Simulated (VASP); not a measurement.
# MoSeS in VASP: single point with r2SCAN

Aim: the single point of MoSeS with r2SCAN.

All numbers are computed with VASP 6.6.1; they aren't measurements. Logs are shortened: lines on timing, memory, paths and dates and some standing lists are left out, and cuts for length are marked.

## (1) The cell of the first run

The cell holds a slab with vacuum, 3 atoms: a = 3.276 Å, b = 3.276 Å, c = 26.200 Å, α = 90.00°, β = 90.00°, γ = 120.00°.

## (2) Single point, r2SCAN

POSCAR

```
MoSeS
1.0
    3.2757385723      0.0000000000      0.0000000000
   -1.6378692862      2.8368728197      0.0000000000
    0.0000000000      0.0000000000     26.2000000000
S Mo Se
1 1 1
Direct
    0.6666666667      0.3333333333      0.2899805658
    0.3333333333      0.6666666667      0.3476681869
    0.6666666667      0.3333333333      0.4117148451
```

INCAR.step1

```
SYSTEM = MoSeS
PREC     = Accurate       ! precision mode
ENCUT    = 440            ! plane-wave cutoff, eV
ISMEAR   = 0              ! smearing method
SIGMA    = 0.04           ! smearing width, eV
LREAL    = .FALSE.        ! projectors in reciprocal space
LASPH    = .TRUE.         ! aspherical terms in the spheres
NELM     = 120            ! most SCF steps
LDIPOL   = .TRUE.       
IDIPOL   = 3            
DIPOL    = 0.5 0.5 0.350
NBANDS   = 20             ! bands
GGA      = PE             ! functional
ALGO     = Normal         ! electronic algorithm
EDIFF    = 1E-5           ! SCF threshold, eV
LWAVE    = .TRUE.         ! write WAVECAR
LCHARG   = .FALSE.        ! write CHGCAR
GGA_COMPAT= .FALSE.      
NELMDL   = -8
```

INCAR.step2

```
SYSTEM = MoSeS
PREC     = Accurate       ! precision mode
ENCUT    = 440            ! plane-wave cutoff, eV
EDIFF    = 1E-6           ! SCF threshold, eV
ISMEAR   = 0              ! smearing method
SIGMA    = 0.04           ! smearing width, eV
LREAL    = .FALSE.        ! projectors in reciprocal space
LASPH    = .TRUE.         ! aspherical terms in the spheres
NELM     = 120            ! most SCF steps
ALGO     = Normal         ! electronic algorithm
ISIF     = 2              ! what is computed and relaxed
LWAVE    = .FALSE.        ! write WAVECAR
LCHARG   = .FALSE.        ! write CHGCAR
LDIPOL   = .TRUE.       
IDIPOL   = 3            
DIPOL    = 0.5 0.5 0.350
METAGGA  = R2SCAN         ! meta-GGA
LMIXTAU  = .TRUE.       
NBANDS   = 20             ! bands
ISTART   = 1            
GGA_COMPAT= .FALSE.
```

KPOINTS

```
Automatic mesh
0
G
  12 12 1
  0 0 0
```

Potentials or basis: VASP PAW PBE potentials, release 64 (S, Mo_sv, Se).

Launch:

```sh
> cat potpaw_PBE.64/S/POTCAR potpaw_PBE.64/Mo_sv/POTCAR potpaw_PBE.64/Se/POTCAR > POTCAR
> cp INCAR.step1 INCAR
> mpirun -np 1 vasp_std > vasp.out
> cp INCAR.step2 INCAR
> mpirun -np 1 vasp_std > vasp.out
```

OUTCAR:

```text
SYSTEM = MoSeS
   PREC = Accurate
   ENCUT = 440
   EDIFF = 1E-6
   ISMEAR = 0
   LREAL = .FALSE.
   LASPH = .TRUE.
   NELM = 120
   ISIF = 2
   METAGGA = R2SCAN
   ISTART = 1

 ion  position               nearest neighbor table
   1  0.667  0.333  0.290-   2 2.42   2 2.42   2 2.42
   2  0.333  0.667  0.348-   1 2.42   1 2.42   1 2.42   3 2.53   3 2.53   3 2.53
   3  0.667  0.333  0.412-   2 2.53   2 2.53   2 2.53

  LATTYP: Found a hexagonal cell.
 ALAT       =     3.2757385723
 C/A-ratio  =     7.9981962607

  Lattice vectors:

 A1 = (   3.2757385723,   0.0000000000,   0.0000000000)
 A2 = (  -1.6378692862,   2.8368728197,   0.0000000000)
 A3 = (   0.0000000000,   0.0000000000,  26.2000000000)

Analysis of symmetry for initial positions (statically):
=====================================================================
 Subroutine PRICEL returns:
 Original cell was already a primitive cell.

 Routine SETGRP: Setting up the symmetry group for a
 hexagonal supercell.

 Subroutine GETGRP returns: Found  6 space group operations
 (whereof  6 operations were pure point group operations)
 out of a pool of 24 trial point group operations.

The static configuration has the point symmetry C_3v.

Analysis of symmetry for dynamics (positions and initial velocities):
=====================================================================
 Subroutine PRICEL returns:
 Original cell was already a primitive cell.

 Routine SETGRP: Setting up the symmetry group for a
 hexagonal supercell.

 Subroutine GETGRP returns: Found  6 space group operations
 (whereof  6 operations were pure point group operations)
 out of a pool of 24 trial point group operations.

The dynamic configuration has the point symmetry C_3v.

 Subroutine INISYM returns: Found  6 space group operations
 (whereof  6 operations are pure point group operations),
 and found     1 'primitive' translations

----------------------------------------------------------------------------------------

                                     Primitive cell

  volume of cell :     243.4728

  direct lattice vectors                    reciprocal lattice vectors
     3.275738572  0.000000000  0.000000000     0.305274666  0.176250411  0.000000000
    -1.637869286  2.836872820  0.000000000     0.000000000  0.352500822  0.000000000
     0.000000000  0.000000000 26.200000000     0.000000000  0.000000000  0.038167939

  length of vectors
     3.275738572  3.275738572 26.200000000     0.352500822  0.352500822  0.038167939

  position of ions in fractional coordinates (direct lattice)
     0.666666667  0.333333333  0.289980566
[... 81 lines left out ...]
   ISYM   =      2    0-nonsym 1-usesym 2-fastsym
   POTIM  = 0.5000    time-step for ionic-motion
   TEBEG  =    0.0;   TEEND  =   0.0 temperature during run
   PSTRESS=    0.0 pullay stress
   NELECT =      26.0000    total number of electrons
   NUPDOWN=      -1.0000    fix difference up-down
   EMIN   =  10.00;   EMAX   =-10.00  energy-range for DOS
   EFERMI =   0.00;   METHOD = LEGACY
   ISMEAR =     0;   SIGMA  =   0.04  broadening in eV -4-tet -1-fermi 0-gaus
   EFERMI_NEDOS =   21; number of points for ismear=-14 and -15
   IALGO  =     38    algorithm
   IMIX   =      4    mixing-type and parameters
     AMIX     =   0.40;   BMIX     =  1.00
     AMIX_MAG =   1.60;   BMIX_MAG =  1.00
  volume/ion in A,a.u.               =      81.16       547.68
  Fermi-wavevector in a.u.,A,eV,Ry     =   0.776693  1.467736  8.207733  0.603251
  Thomas-Fermi vector in A             =   1.879224
   LORBIT       =      0    0 simple, 1 ext, 2 COOP (PROOUT), +10 PAW based schemes
   METAGGA = R2SCAN    functional components
   LHFCALC =     F    Hartree Fock is set to
   AEXX    =    0.0000 exact exchange contribution
   IVDW    =     0    specifies the selected vdW correction
   LEPSILON=     F    determine dielectric tensor
   LRPA    =     F    only Hartree local field effects (RPA)
 non-spin polarized calculation
 Gauss-broadening in eV      SIGMA  =   0.04
  energy-cutoff  :      440.00
  volume of cell :      243.47
 maximum number of plane-waves:      5151
 NGX is ok and might be reduce to    24
   NGX = 11   NGY = 11   NGZ = 89

 number of electron      26.0000001 magnetization

 dipolmoment           0.000000      0.000000     -0.036391 electrons x Angstroem

 Free energy of the ion-electron system (eV)
  ---------------------------------------------------
  ext. energy  EPLUGINS =         0.00000000
  ---------------------------------------------------
  free energy    TOTEN  =       -50.91571998 eV

  energy without entropy =      -50.91571998  energy(sigma->0) =      -50.91571998

 E-fermi :  -2.6469     XC(G=0):  -2.9632

 val. band max:       -2.9217493340   @ k =   0.0000   0.0000   0.0000
 cond. band min:      -1.5131892707   @ k =   0.3333   0.3333   0.0000
 fundamental gap:      1.4085600632
 Fermi energy:        -2.6468660882

 k-point     1 :       0.0000    0.0000    0.0000
  band No.  band energies     occupation
      1     -65.8508      2.00000
      2     -39.2510      2.00000
      3     -39.0951      2.00000
      4     -39.0951      2.00000
      5     -17.8305      2.00000
      6     -16.4612      2.00000
[... 426 lines left out ...]
     19       4.6981      0.00000
     20       6.9998      0.00000

------------------------ aborting loop because EDIFF is reached ----------------------------------------

 vacuum level on the upper side and lower side of the slab       (xc-potential included)        -0.381         0.315

  FORCE on cell =-STRESS in cart. coord.  units (eV):
  Direction    XX          YY          ZZ          XY          YZ          ZX
  --------------------------------------------------------------------------------------
  -------------------------------------------------------------------------------------
  Total       -0.6935132     -0.6935132      0.0253505      0.0000000      0.0000000      0.0000000
  in kB       -4.5636773     -4.5636773      0.1668198      0.0000000      0.0000000      0.0000000
  external PRESSURE =      -2.9868449 kB  Pullay stress =       0.0000000 kB

 VOLUME and BASIS-vectors are now :
 -----------------------------------------------------------------------------
  energy-cutoff  :      440.00
  volume of cell :      243.47
      direct lattice vectors                 reciprocal lattice vectors
     3.275738572  0.000000000  0.000000000     0.305274666  0.176250411  0.000000000
    -1.637869286  2.836872820  0.000000000     0.000000000  0.352500822  0.000000000
     0.000000000  0.000000000 26.200000000     0.000000000  0.000000000  0.038167939

 POSITION                                       TOTAL-FORCE (eV/Angst)
 -----------------------------------------------------------------------------------
      1.63787      0.94562      7.59749        -0.000000      0.000000     -0.000785
     -0.00000      1.89125      9.10891         0.000000      0.000000     -0.042967
      1.63787      0.94562     10.78693         0.000000      0.000000      0.043752
 -----------------------------------------------------------------------------------
    total drift:                                0.000000      0.000000      0.000855

  FREE ENERGIE OF THE ION-ELECTRON SYSTEM (eV)
  ---------------------------------------------------
  free  energy   TOTEN  =       -50.9157199766 eV

  energy  without entropy=      -50.9157199766  energy(sigma->0) =      -50.91571998

 vacuum level on the upper side and lower side of the slab         2.456         3.169
```

OUTCAR.step1:

```text
SYSTEM = MoSeS
   PREC = Accurate
   ENCUT = 440
   ISMEAR = 0
   LREAL = .FALSE.
   LASPH = .TRUE.
   NELM = 120
[... 662 lines left out ...]
     -0.00000      1.89125      9.10891         0.000000      0.000000     -0.149390
      1.63787      0.94562     10.78693        -0.000000      0.000000      0.311986
 -----------------------------------------------------------------------------------
    total drift:                                0.000000      0.000000      0.000746

  FREE ENERGIE OF THE ION-ELECTRON SYSTEM (eV)
  ---------------------------------------------------
  free  energy   TOTEN  =       -20.8841662176 eV

  energy  without entropy=      -20.8841662176  energy(sigma->0) =      -20.88416622

 vacuum level on the upper side and lower side of the slab         2.464         3.175
```

Wall time 8.8 min (1 thread of Intel Xeon (Emerald Rapids), shared host); peak memory 0.4 GiB.

Results:

| Property | Result |
| --- | --- |
| Free energy | -50.9157 eV |
| Largest force | 0.044 eV/Å |
| Band gap on the k mesh | 1.41 eV (least direct gap 1.57 eV) |

Forces in eV/Å, atoms in the order of the input:
```
S    0.000  0.000 -0.001
Mo   0.000  0.000 -0.043
Se   0.000  0.000  0.044
```

Caveat: the PAW data sets were made with another functional, which shifts forces and pressure a little.
